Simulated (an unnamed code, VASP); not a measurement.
**One calculation of Cd, two programs**

```
CELL_PARAMETERS angstrom
2.94499 0.00000 0.00000
0.00000 2.94499 0.00000
0.00000 0.00000 2.94499
ATOMIC_POSITIONS crystal
Cd 0.00000 0.00000 0.00000
```

Alike in both runs: functional r2SCAN; k mesh 18 × 18 × 18; occupations gaussian, width 0.1 eV; no spin polarisation.

The unnamed code relaxed the structure, and its values are those at the end. VASP's run is a single point on that final structure, the one shown.

|  | VASP | unnamed code |
| --- | --- | --- |
| version | VASP 6.6.1 | unnamed code |
| potentials or method | VASP PAW PBE potentials, release 64 (Cd) | scalar-relativistic, plane waves, PAW |
| plane-wave cutoff (eV) | 520 | 500 |
| valence electrons in the cell | 12 | 20 |

|  | VASP | unnamed code | unnamed code less VASP |
| --- | --- | --- | --- |
| gap on the k mesh at the Fermi level (eV) | none | none | - |
| pressure (GPa) | 0.3 | 0.0 | -0.27 |

VASP's potentials were made for PBE, not for r2SCAN. A gap of «none» marks a metal or a gap that the smearing closes. VASP's potentials hold 12 valence electrons a cell and the unnamed code's 20, so a difference there can come from the potentials and not from the codes.
